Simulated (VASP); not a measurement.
# MoS2 in VASP: notebook, part 2 of 2

VASP 6.6.1. The steps go on from the part before.

### Step 4. Single point, PBEsol

This run uses another cell than the first one.

Contents of INCAR:

```
ALGO = Normal
EDIFF = 1E-7
ENCUT = 520
GGA = PS
ISIF = 2
ISMEAR = 0
LASPH = True
LCHARG = True
LELF = True
LREAL = False
LVHAR = True
LWAVE = False
NBANDS = 20
NELM = 60
PREC = Accurate
SIGMA = 0.01
```

Contents of KPOINTS:

```
k-points
0
Gamma
  12 12 1
```

Contents of POSCAR:

```
MoS2
1.0
    3.1405221110      0.0000000000      0.0000000000
   -1.5702610555      2.7197719293      0.0000000000
    0.0000000000      0.0000000000     18.1200000000
S Mo
2 1
Direct
    0.3333333333      0.6666666667      0.4139963042
    0.3333333333      0.6666666667      0.5860036958
    0.6666666667      0.3333333333      0.5000000000
```

Potentials or basis: VASP PAW PBE potentials, release 64 (S, Mo_sv).

Run with:

```bash
$ cat potpaw_PBE.64/S/POTCAR potpaw_PBE.64/Mo_sv/POTCAR > POTCAR
$ mpirun -np 1 vasp_std > vasp.out
```

OUTCAR:

```text
EDIFF = 1E-7
   ENCUT = 520
   GGA = PS
   ISIF = 2
   ISMEAR = 0
   LASPH = True
   LREAL = False
   NELM = 60
   PREC = Accurate

 ion  position               nearest neighbor table
   1  0.333  0.667  0.414-   3 2.39   3 2.39   3 2.39
   2  0.333  0.667  0.586-   3 2.39   3 2.39   3 2.39
   3  0.667  0.333  0.500-   1 2.39   2 2.39   1 2.39   2 2.39   1 2.39   2 2.39

  LATTYP: Found a hexagonal cell.
 ALAT       =     3.1405221110
 C/A-ratio  =     5.7697412594

  Lattice vectors:

 A1 = (   3.1405221110,   0.0000000000,   0.0000000000)
 A2 = (  -1.5702610555,   2.7197719293,   0.0000000000)
 A3 = (   0.0000000000,   0.0000000000,  18.1200000000)

Analysis of symmetry for initial positions (statically):
=====================================================================
 Subroutine PRICEL returns:
 Original cell was already a primitive cell.

 Routine SETGRP: Setting up the symmetry group for a
 hexagonal supercell.

 Subroutine GETGRP returns: Found 12 space group operations
 (whereof 12 operations were pure point group operations)
 out of a pool of 24 trial point group operations.

The static configuration has the point symmetry D_3h.

Analysis of symmetry for dynamics (positions and initial velocities):
=====================================================================
 Subroutine PRICEL returns:
 Original cell was already a primitive cell.

 Routine SETGRP: Setting up the symmetry group for a
 hexagonal supercell.

 Subroutine GETGRP returns: Found 12 space group operations
 (whereof 12 operations were pure point group operations)
 out of a pool of 24 trial point group operations.

The dynamic configuration has the point symmetry D_3h.

 Subroutine INISYM returns: Found 12 space group operations
 (whereof 12 operations are pure point group operations),
 and found     1 'primitive' translations

----------------------------------------------------------------------------------------

                                     Primitive cell

  volume of cell :     154.7721

  direct lattice vectors                    reciprocal lattice vectors
     3.140522111  0.000000000  0.000000000     0.318418392  0.183838944  0.000000000
    -1.570261056  2.719771929  0.000000000     0.000000000  0.367677888  0.000000000
     0.000000000  0.000000000 18.120000000     0.000000000  0.000000000  0.055187638

  length of vectors
     3.140522111  3.140522111 18.120000000     0.367677888  0.367677888  0.055187638

  position of ions in fractional coordinates (direct lattice)
     0.333333333  0.666666667  0.413996304
     0.333333333  0.666666667  0.586003696
     0.666666667  0.333333333  0.500000000

  ion indices of the primitive-cell ions
   primitive index   ion index
                 1           1
                 2           2
                 3           3

----------------------------------------------------------------------------------------

 KPOINTS: k-points

Automatic generation of k-mesh.
 Grid dimensions read from file:
 generate k-points for:   12   12    1

 Generating k-lattice:

  Cartesian coordinates                     Fractional coordinates (reciprocal lattice)
     0.026534866  0.015319912  0.000000000     0.083333333 -0.000000000  0.000000000
     0.000000000  0.030639824  0.000000000     0.000000000  0.083333333  0.000000000
     0.000000000  0.000000000  0.055187638     0.000000000  0.000000000  1.000000000

  Length of vectors
     0.030639824  0.030639824  0.055187638

  Shift w.r.t. Gamma in fractional coordinates (k-lattice)
     0.000000000  0.000000000  0.000000000

 Subroutine IBZKPT returns following result:
 ===========================================

 Found     19 irreducible k-points:

 Following reciprocal coordinates:
            Coordinates               Weight
  0.000000  0.000000  0.000000      1.000000
  0.083333  0.000000  0.000000      6.000000
  0.166667 -0.000000  0.000000      6.000000
  0.250000  0.000000  0.000000      6.000000
  0.333333 -0.000000  0.000000      6.000000
  0.416667 -0.000000  0.000000      6.000000
[... 11 lines left out ...]
  0.333333  0.250000  0.000000     12.000000
  0.333333  0.333333  0.000000      2.000000
   k-points           NKPTS =     19   k-points in BZ     NKDIM =     19   number of bands    NBANDS=     20
   number of dos      NEDOS =    301   number of ions     NIONS =      3
   total plane-waves  NPLWV =  80640
   dimension x,y,z NGX =    24 NGY =   24 NGZ =  140
   dimension x,y,z NGXF=    48 NGYF=   48 NGZF=  280
   ions per type =               2   1
   NGX,Y,Z   is equivalent  to a cutoff of  12.70, 12.70, 12.84 a.u.
   NGXF,Y,Z  is equivalent  to a cutoff of  25.41, 25.41, 25.69 a.u.
 SYSTEM =  unknown system
   PREC   = accura    normal or accurate (medium, high low for compatibility)
   ISTART =      0    job   : 0-new  1-cont  2-samecut
   ICHARG =      2    charge: 1-file 2-atom 10-const
   ISPIN  =      1    spin polarized calculation?
   LNONCOLLINEAR =      F non collinear calculations
   LSORBIT =      F    spin-orbit coupling
   LASPH  =      T    aspherical Exc in radial PAW
   ENCUT  =  520.0 eV  38.22 Ry    6.18 a.u.   5.84  5.84 33.69*2*pi/ulx,y,z
   NELM   =     60;   NELMIN=  2; NELMDL= -5     # of ELM steps
   EDIFF  = 0.1E-06   stopping-criterion for ELM
   LREAL  =      F    real-space projection
   EDIFFG = 0.1E-05   stopping-criterion for IOM
   NSW    =      0    number of steps for IOM
   IBRION =     -1    ionic relax: 0-MD 1-quasi-New 2-CG
   NFREE  =      0    steps in history (QN), initial steepest desc. (CG)
   ISIF   =      2    stress and relaxation
   ISYM   =      2    0-nonsym 1-usesym 2-fastsym
   POTIM  = 0.5000    time-step for ionic-motion
   TEBEG  =    0.0;   TEEND  =   0.0 temperature during run
   PSTRESS=    0.0 pullay stress
   NELECT =      26.0000    total number of electrons
   NUPDOWN=      -1.0000    fix difference up-down
   EMIN   =  10.00;   EMAX   =-10.00  energy-range for DOS
   EFERMI =   0.00;   METHOD = LEGACY
   ISMEAR =     0;   SIGMA  =   0.01  broadening in eV -4-tet -1-fermi 0-gaus
   EFERMI_NEDOS =   21; number of points for ismear=-14 and -15
   IALGO  =     38    algorithm
   IMIX   =      4    mixing-type and parameters
     AMIX     =   0.40;   BMIX     =  1.00
     AMIX_MAG =   1.60;   BMIX_MAG =  1.00
  volume/ion in A,a.u.               =      51.59       348.15
  Fermi-wavevector in a.u.,A,eV,Ry     =   0.903306  1.707002 11.101844  0.815963
  Thomas-Fermi vector in A             =   2.026616
   LORBIT       =      0    0 simple, 1 ext, 2 COOP (PROOUT), +10 PAW based schemes
   GGA     = PS    functional components
   LHFCALC =     F    Hartree Fock is set to
   AEXX    =    0.0000 exact exchange contribution
   IVDW    =     0    specifies the selected vdW correction
   LEPSILON=     F    determine dielectric tensor
   LRPA    =     F    only Hartree local field effects (RPA)
 non-spin polarized calculation
 Gauss-broadening in eV      SIGMA  =   0.01
  energy-cutoff  :      520.00
  volume of cell :      154.77
 maximum number of plane-waves:      4192
 NGX is ok and might be reduce to    24

 number of electron      26.0000000 magnetization

 Free energy of the ion-electron system (eV)
  ---------------------------------------------------
  ext. energy  EPLUGINS =         0.00000000
  ---------------------------------------------------
  free energy    TOTEN  =       -23.42507886 eV

  energy without entropy =      -23.42507886  energy(sigma->0) =      -23.42507886

 E-fermi :  -1.4543     XC(G=0):  -4.2739

 val. band max:       -1.5528942281   @ k =   0.3333   0.3333   0.0000
 cond. band min:       0.2586871334   @ k =   0.3333   0.3333   0.0000
 fundamental gap:      1.8115813615
 Fermi energy:        -1.4542727421

 k-point     1 :       0.0000    0.0000    0.0000
  band No.  band energies     occupation
      1     -62.2509      2.00000
      2     -36.4631      2.00000
      3     -36.1989      2.00000
      4     -36.1989      2.00000
      5     -15.7742      2.00000
      6     -14.4133      2.00000
[... 12 lines left out ...]
     19       4.1859      0.00000
     20       4.7657      0.00000
[... 392 lines left out ...]
 k-point    19 :       0.3333    0.3333    0.0000
  band No.  band energies     occupation
      1     -62.1997      2.00000
      2     -36.5250      2.00000
      3     -36.4753      2.00000
      4     -36.3634      2.00000
      5     -13.4465      2.00000
      6     -13.4324      2.00000
[... 12 lines left out ...]
     19       6.0822      0.00000
     20       8.1224      0.00000

------------------------ aborting loop because EDIFF is reached ----------------------------------------

  FORCE on cell =-STRESS in cart. coord.  units (eV):
  Direction    XX          YY          ZZ          XY          YZ          ZX
  --------------------------------------------------------------------------------------
  -------------------------------------------------------------------------------------
  Total       -0.0011722     -0.0011722     -0.0181460     -0.0000000     -0.0000000      0.0000000
  in kB       -0.0121347     -0.0121347     -0.1878445     -0.0000000     -0.0000000      0.0000000
  external PRESSURE =      -0.0707046 kB  Pullay stress =       0.0000000 kB

 VOLUME and BASIS-vectors are now :
 -----------------------------------------------------------------------------
  energy-cutoff  :      520.00
  volume of cell :      154.77
      direct lattice vectors                 reciprocal lattice vectors
     3.140522111  0.000000000  0.000000000     0.318418392  0.183838944  0.000000000
    -1.570261056  2.719771929  0.000000000     0.000000000  0.367677888  0.000000000
     0.000000000  0.000000000 18.120000000     0.000000000  0.000000000  0.055187638

 POSITION                                       TOTAL-FORCE (eV/Angst)
 -----------------------------------------------------------------------------------
     -0.00000      1.81318      7.50161         0.000000      0.000000     -0.001682
     -0.00000      1.81318     10.61839         0.000000      0.000000      0.001682
      1.57026      0.90659      9.06000        -0.000000      0.000000      0.000000
 -----------------------------------------------------------------------------------
    total drift:                               -0.000000      0.000000      0.000000

  FREE ENERGIE OF THE ION-ELECTRON SYSTEM (eV)
  ---------------------------------------------------
  free  energy   TOTEN  =       -23.4250788577 eV

  energy  without entropy=      -23.4250788577  energy(sigma->0) =      -23.42507886
```

OSZICAR:

```text
N       E                     dE             d eps       ncg     rms          rms(c)
DAV:   1     0.160177632449E+03    0.16018E+03   -0.13906E+04   976   0.106E+03
DAV:   2    -0.143694007152E+02   -0.17455E+03   -0.17060E+03  1024   0.244E+02
DAV:   3    -0.247032091640E+02   -0.10334E+02   -0.10229E+02   968   0.538E+01
DAV:   4    -0.248854720330E+02   -0.18226E+00   -0.18196E+00  1000   0.768E+00
[... 15 lines left out ...]
DAV:  20    -0.234250750915E+02   -0.10292E-04   -0.48715E-07   908   0.175E-03    0.805E-04
DAV:  21    -0.234250779049E+02   -0.28134E-05   -0.11463E-07   812   0.820E-04    0.273E-04
DAV:  22    -0.234250787336E+02   -0.82869E-06   -0.34049E-08   744   0.392E-04    0.926E-05
DAV:  23    -0.234250788372E+02   -0.10356E-06   -0.27501E-09   632   0.171E-04    0.752E-05
DAV:  24    -0.234250788577E+02   -0.20539E-07   -0.47005E-10   520   0.643E-05
   1 F= -.23425079E+02 E0= -.23425079E+02  d E =-.450561E-46
```

stdout:

```text
POSCAR found type information on POSCAR S Mo
 POSCAR found :  2 types and       3 ions
 scaLAPACK will be used
 -----------------------------------------------------------------------------
|                                                                             |
|                                                                             |
|     You enforced a specific xc type in the INCAR file but a different       |
|     I HOPE YOU KNOW WHAT YOU ARE DOING!                                     |
|                                                                             |
 -----------------------------------------------------------------------------

 LDA part: xc-table for (Slater+PW92), standard interpolation
 POSCAR, INCAR and KPOINTS ok, starting setup
 FFT: planning ... GRIDC
 FFT: planning ... GRID_SOFT
 FFT: planning ... GRID
 WAVECAR not read
 entering main loop
```

It took 3.5 min on 1 thread of Intel Xeon 8259CL, shared host; peak memory 0.24 GiB.

Results:

```yaml
Free_energy: -23.4251 eV
Band_gap_on_the_k_mesh: 1.81 eV
```

Caveat: the PAW data sets were made with another functional, which shifts forces and pressure a little.

### Step 5. Single point, PBEsol

This run uses another cell than the first one.

Contents of INCAR:

```
SYSTEM = MoS2
  ALGO = Normal
  EDIFF = 1E-7
  ENCUT = 520
  GGA = PS
  ISIF = 2
  ISMEAR = 0
  LASPH = .TRUE.
  LCHARG = .FALSE.
  LREAL = .FALSE.
  LWAVE = .FALSE.
  NBANDS = 20
  NELM = 80
  PREC = Accurate
  SIGMA = 0.01
```

Contents of KPOINTS:

```
k-points
0
G
  12 12 1
  0 0 0
```

Contents of POSCAR:

```
MoS2
1.0
    3.1600000000      0.0000000000      0.0000000000
   -1.5800000000      2.7366402760      0.0000000000
    0.0000000000      0.0000000000     18.1200000000
S Mo
2 1
Direct
    0.3333333333      0.6666666667      0.4139072848
    0.3333333333      0.6666666667      0.5860927152
    0.6666666667      0.3333333333      0.5000000000
```

Run with:

```bash
$ cat potpaw_PBE.64/S/POTCAR potpaw_PBE.64/Mo_sv/POTCAR > POTCAR
$ mpirun -np 1 vasp_std > vasp.out
```

Wall time 2.9 min (1 thread of Intel Xeon 8259CL, shared host); peak memory 0.24 GiB.

The run converged. Its results:

```yaml
Free_energy: -23.4205 eV
Largest_force: 0.157 eV/Å
Band_gap_on_the_k_mesh: 1.75 eV
```

Forces in eV/Å, atoms in the order of the input:
```
S    0.000  0.000  0.157
S    0.000  0.000 -0.157
Mo   0.000  0.000  0.000
```

Levels at points of the mesh, in eV from the valence-band top:
| k point | band 10 | band 11 | band 12 | band 13 | band 14 | band 15 | band 16 | band 17 |
| --- | --- | --- | --- | --- | --- | --- | --- | --- |
| (0.00, 0.00, 0.00) | -1.81 | -1.47 | -1.47 | -0.03 | 2.85 | 2.85 | 3.12 | 3.12 |
| (0.50, 0.00, 0.00) | -3.17 | -1.89 | -0.91 | -0.64 | 2.35 | 2.86 | 3.93 | 4.42 |

Caveat: the PAW data sets were made with another functional, which shifts forces and pressure a little.

### Step 6. Single point, PBEsol

This run uses another cell than the first one.

Contents of INCAR:

```
SYSTEM = MoS2
PREC = Accurate
ENCUT = 520
EDIFF = 1E-6
ISMEAR = 0
SIGMA = 0.01
LREAL = .False.
LASPH = .True.
NELM = 80
ALGO = Normal
ISIF = 2
LWAVE = .False.
LCHARG = .False.
GGA = PS
NBANDS = 20
```

Contents of KPOINTS:

```
regular mesh
0
Gamma
  12 12 1
  0 0 0
```

Contents of POSCAR:

```
MoS2
1.0
    3.1562247216      0.0000000000      0.0000000000
   -1.5781123608      2.7333707889      0.0000000000
    0.0000000000      0.0000000000     18.1200000000
S Mo
2 1
Direct
    0.3333333333      0.6666666667      0.4142953719
    0.3333333333      0.6666666667      0.5857046281
    0.6666666667      0.3333333333      0.5000000000
```

Potentials or basis: VASP PAW PBE potentials, release 64 (S, Mo_sv).

Run with:

```bash
$ cat potpaw_PBE.64/S/POTCAR potpaw_PBE.64/Mo_sv/POTCAR > POTCAR
$ mpirun -np 1 vasp_std > vasp.out
```

Run time: 2.3 min. Hardware: 1 thread of Intel Xeon 8259CL, shared host; peak memory 0.24 GiB.

Results (log left out):

- Free energy: -23.4230 eV
- Band gap on the k mesh: 1.75 eV

Forces in eV/Å, atoms in the order of the input:
```
S    0.000  0.000 -0.002
S    0.000  0.000  0.002
Mo   0.000  0.000  0.000
```

Levels at points of the mesh, in eV from the valence-band top:
```tsv
k point	band 9	band 10	band 11	band 12	band 13	band 14	band 15	band 16	band 17	band 18
(0.00, 0.00, 0.00)	-2.64	-1.79	-1.49	-1.49	-0.01	2.87	2.87	3.16	3.16	5.49
(0.50, 0.00, 0.00)	-4.14	-3.20	-1.88	-0.92	-0.64	2.36	2.88	3.96	4.47	6.20
```

Caveat: the PAW data sets were made with another functional, which shifts forces and pressure a little.

### Step 7. Overview

| cell | gap on the mesh (eV) |
| --- | --- |
| a = 3.109, b = 3.109, c = 18.120 Å, angles 90.0, 90.0, 120.0°, 3 atoms, atomic positions A | 1.90 |
| a = 3.125, b = 3.125, c = 18.120 Å, angles 90.0, 90.0, 120.0°, 3 atoms, atomic positions B | 1.87 |
| a = 3.141, b = 3.141, c = 18.120 Å, angles 90.0, 90.0, 120.0°, 3 atoms, atomic positions C | 1.81 |
| a = 3.160, b = 3.160, c = 18.120 Å, angles 90.0, 90.0, 120.0°, 3 atoms, atomic positions D | 1.75 |
| a = 3.156, b = 3.156, c = 18.120 Å, angles 90.0, 90.0, 120.0°, 3 atoms, atomic positions E | 1.75 |

Alike in all rows: task single point; level PBEsol; potentials or basis VASP PAW PBE potentials, release 64 (S, Mo_sv); no spin polarisation; k mesh 12 × 12 × 1; cutoff (eV) 520; smearing gaussian 0.01 eV.

Caveats: the PAW data sets were made with another functional, which shifts forces and pressure a little.

Total energies depend on the potentials used, so only differences within one code and one set of settings carry meaning.
